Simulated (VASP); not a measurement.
# InSb (R3m) in VASP: further runs, part 2 of 2

VASP 6.6.1.

## 4. Single point, r2SCAN (epitaxial 111 strain +1.0%)

POSCAR

```
InSb
1.0
   -0.0364404643      3.2758676834      3.2758676834
    3.2758676834     -0.0364404643      3.2758676834
    3.2758676834      3.2758676834     -0.0364404643
In Sb
1 1
Direct
   -0.0009524052     -0.0009524052     -0.0009524052
    0.2509524052      0.2509524052      0.2509524052
```

INCAR.step1

```
SYSTEM = InSb
ALGO = Normal
EDIFF = 1E-4
ENCUT = 520
GGA = PE
ISMEAR = -1
LASPH = .True.
LCHARG = .False.
LREAL = .False.
LWAVE = .True.
NBANDS = 16
NELM = 100
PREC = Accurate
SIGMA = 0.02
```

INCAR.step2

```
SYSTEM = InSb
ALGO = Normal
EDIFF = 1E-6
ENCUT = 520
ISIF = 2
ISMEAR = -1
ISTART = 1
LASPH = .True.
LCHARG = .False.
LMIXTAU = .True.
LREAL = .False.
LWAVE = .False.
METAGGA = R2SCAN
NBANDS = 16
NELM = 100
PREC = Accurate
SIGMA = 0.02
```

KPOINTS

```
k-points
0
Gamma
  6 6 6
  0 0 0
```

Potentials or basis: VASP PAW PBE potentials, release 64 (In_d, Sb).

Started as:

```bash
$ cat potpaw_PBE.64/In_d/POTCAR potpaw_PBE.64/Sb/POTCAR > POTCAR
$ cp INCAR.step1 INCAR
$ mpirun -np 1 vasp_std > vasp.out
$ cp INCAR.step2 INCAR
$ mpirun -np 1 vasp_std > vasp.out
```

OUTCAR:

```text
SYSTEM = InSb
   EDIFF = 1E-6
   ENCUT = 520
   ISIF = 2
   ISMEAR = -1
   ISTART = 1
   LASPH = .True.
   LREAL = .False.
   METAGGA = R2SCAN
   NELM = 100
   PREC = Accurate

 ion  position               nearest neighbor table
   1  0.999  0.999  0.999-   2 2.84   2 2.86   2 2.86   2 2.86
   2  0.251  0.251  0.251-   1 2.84   1 2.86   1 2.86   1 2.86

  LATTYP: Found a trigonal (rhomboedric) cell.
 ALAT       =     4.6329198208
 COS(alpha) =     0.4888458426

  Lattice vectors:

 A1 = (  -0.0364404643,   3.2758676834,   3.2758676834)
 A2 = (   3.2758676834,  -0.0364404643,   3.2758676834)
[... 626 lines left out ...]
      5     -10.5020      2.00000
      6      -4.4595      2.00000
[... 8 lines left out ...]
     15      14.4437      0.00000
     16      15.2807      0.00000

 [... further k-points ...]
[... 5 lines left out ...]
  --------------------------------------------------------------------------------------
  -------------------------------------------------------------------------------------
  Total       -0.2455431     -0.2455431     -0.2455431      0.1238429      0.1238429      0.1238429
  in kB       -5.5035475     -5.5035475     -5.5035475      2.7757869      2.7757869      2.7757869
  external PRESSURE =      -5.5035475 kB  Pullay stress =       0.0000000 kB

 VOLUME and BASIS-vectors are now :
 -----------------------------------------------------------------------------
  energy-cutoff  :      520.00
  volume of cell :       71.48
      direct lattice vectors                 reciprocal lattice vectors
    -0.036440464  3.275867683  3.275867683    -0.150107854  0.151796424  0.151796424
     3.275867683 -0.036440464  3.275867683     0.151796424 -0.150107854  0.151796424
     3.275867683  3.275867683 -0.036440464     0.151796424  0.151796424 -0.150107854

 POSITION                                       TOTAL-FORCE (eV/Angst)
 -----------------------------------------------------------------------------------
      6.50909      6.50909      6.50909        -0.003359     -0.003359     -0.003359
      1.63503      1.63503      1.63503         0.003359      0.003359      0.003359
 -----------------------------------------------------------------------------------
    total drift:                                0.000462      0.000462      0.000462

  FREE ENERGIE OF THE ION-ELECTRON SYSTEM (eV)
  ---------------------------------------------------
  free  energy   TOTEN  =       -48.7450878042 eV

  energy  without entropy=      -48.7449850283  energy(sigma->0) =      -48.74503642
```

OUTCAR.step1:

```text
SYSTEM = InSb
   EDIFF = 1E-4
   ENCUT = 520
   GGA = PE
   ISMEAR = -1
   LASPH = .True.
   LREAL = .False.
[... 677 lines left out ...]
      6.50909      6.50909      6.50909        -0.007739     -0.007739     -0.007739
      1.63503      1.63503      1.63503         0.007739      0.007739      0.007739
 -----------------------------------------------------------------------------------
    total drift:                                0.000244      0.000244      0.000244

  FREE ENERGIE OF THE ION-ELECTRON SYSTEM (eV)
  ---------------------------------------------------
  free  energy   TOTEN  =        -6.9261476069 eV

  energy  without entropy=       -6.9260202683  energy(sigma->0) =       -6.92608394
```

OSZICAR.step1:

```text
N       E                     dE             d eps       ncg     rms          rms(c)
DAV:   1     0.113413846412E+03    0.11341E+03   -0.79022E+03  1024   0.111E+03
DAV:   2     0.225577122955E+00   -0.11319E+03   -0.10962E+03  1176   0.283E+02
DAV:   3    -0.681073314900E+01   -0.70363E+01   -0.70137E+01  1224   0.727E+01
DAV:   4    -0.701988732454E+01   -0.20915E+00   -0.20911E+00  1424   0.141E+01
DAV:   5    -0.702975837785E+01   -0.98711E-02   -0.98710E-02  1488   0.241E+00    0.385E+00
DAV:   6    -0.693565036575E+01    0.94108E-01   -0.15396E-01  1528   0.576E+00    0.224E+00
DAV:   7    -0.692417014217E+01    0.11480E-01   -0.64538E-02  1328   0.226E+00    0.603E-01
DAV:   8    -0.692540113474E+01   -0.12310E-02   -0.73655E-03  1328   0.949E-01    0.232E-01
DAV:   9    -0.692608876726E+01   -0.68763E-03   -0.93474E-04  1200   0.251E-01    0.750E-02
DAV:  10    -0.692614760687E+01   -0.58840E-04   -0.45014E-05  1120   0.515E-02
   1 F= -.69261476E+01 E0= -.69260839E+01  d E =-.127339E-03
```

Wall time 2.3 min (1 thread of Intel Xeon Platinum 8259CL at 2.50GHz (Skylake/Cascade Lake), shared host); peak memory 0.23 GiB.

Results:

```yaml
Free_energy: -48.7451 eV
Pressure: -0.6 GPa
Largest_force: 0.006 eV/Å
Band_gap_on_the_k_mesh: 0.12 eV, direct
```

Forces on the atoms (eV/Å):
```
In  -0.003 -0.003 -0.003
Sb   0.003  0.003  0.003
```

Caveat: the cell differs from its parent crystal (epitaxial 111 strain +1.0%); the PAW data sets were made with another functional, which shifts forces and pressure a little; spin-orbit coupling is left out, which moves the levels of the heavy elements.

## 5. Single point, r2SCAN (epitaxial 111 strain +2.0%)

POSCAR

```
InSb
1.0
   -0.0699120305      3.2751912474      3.2751912474
    3.2751912474     -0.0699120305      3.2751912474
    3.2751912474      3.2751912474     -0.0699120305
In Sb
1 1
Direct
   -0.0017440912     -0.0017440912     -0.0017440912
    0.2517440912      0.2517440912      0.2517440912
```

INCAR.step1

```
SYSTEM = InSb
PREC = Accurate
ENCUT = 520
ISMEAR = -1
SIGMA = 0.02
LREAL = .FALSE.
LASPH = .TRUE.
NELM = 100
NBANDS = 16
GGA = PE
ALGO = Normal
EDIFF = 1E-4
LWAVE = .TRUE.
LCHARG = .FALSE.
```

INCAR.step2

```
SYSTEM = InSb
PREC = Accurate
ENCUT = 520
EDIFF = 1E-6
ISMEAR = -1
SIGMA = 0.02
LREAL = .FALSE.
LASPH = .TRUE.
NELM = 100
ALGO = Normal
ISIF = 2
LWAVE = .FALSE.
LCHARG = .FALSE.
METAGGA = R2SCAN
LMIXTAU = .TRUE.
NBANDS = 16
ISTART = 1
```

KPOINTS

```
regular mesh
0
G
  6 6 6
  0 0 0
```

Started as:

```bash
$ cat potpaw_PBE.64/In_d/POTCAR potpaw_PBE.64/Sb/POTCAR > POTCAR
$ cp INCAR.step1 INCAR
$ mpirun -np 1 vasp_std > vasp.out
$ cp INCAR.step2 INCAR
$ mpirun -np 1 vasp_std > vasp.out
```

Wall time 2 min (1 thread of Intel Xeon Platinum 8259CL at 2.50GHz (Skylake/Cascade Lake), shared host); peak memory 0.23 GiB.

Results (log left out):

```
Free energy            : -48.7344 eV
Pressure               : -1.1 GPa
Largest force          : 0.005 eV/Å
Band gap on the k mesh : 0.21 eV, direct
```

Forces in eV/Å, atoms in the order of the input:
```
In  -0.003 -0.003 -0.003
Sb   0.003  0.003  0.003
```

Stress tensor (GPa, compression positive):
```
-1.12  0.55  0.55
 0.55 -1.12  0.55
 0.55  0.55 -1.12
```

Levels at points of the mesh, in eV from the valence-band top:
```tsv
k point	band 7	band 8	band 9	band 10	band 11	band 12
(0.00, 0.00, 0.00)	-0.13	0.00	0.00	0.21	3.21	3.21
(0.50, 0.00, 0.00)	-5.43	-0.90	-0.79	0.86	4.17	4.22
(0.50, 0.50, 0.00)	-5.73	-2.17	-1.98	1.53	1.84	8.25
(0.50, 0.50, 0.50)	-5.36	-1.00	-1.00	0.51	4.03	4.03
```

Caveat: the cell differs from its parent crystal (epitaxial 111 strain +2.0%); the PAW data sets were made with another functional, which shifts forces and pressure a little; spin-orbit coupling is left out, which moves the levels of the heavy elements. A k mesh can miss the band edges.

## 6. Summary

```csv
level,cell,gap on the mesh (eV),pressure (GPa),largest force (eV/Å)
PBE,"a = 4.632 Å, angles 61.4°, 2 atoms",0.19,0.3,0.02
r2SCAN,"a = 4.642 Å, angles 58.6°, 2 atoms",0.10,1.3,-
r2SCAN,"a = 4.633 Å, angles 60.7°, 2 atoms",0.12,-0.6,0.01
r2SCAN,"a = 4.632 Å, angles 61.4°, 2 atoms",0.21,-1.1,-
```

Alike in all rows: task single point; potentials or basis VASP PAW PBE potentials, release 64 (In_d, Sb); no spin polarisation; k mesh 6 × 6 × 6; cutoff (eV) 520; smearing fermi-dirac 0.02 eV.

Caveats: spin-orbit coupling is left out, which moves the levels of the heavy elements; the PAW data sets were made with another functional, which shifts forces and pressure a little (some runs).

Absolute energies hang on the potentials; compare differences alone.
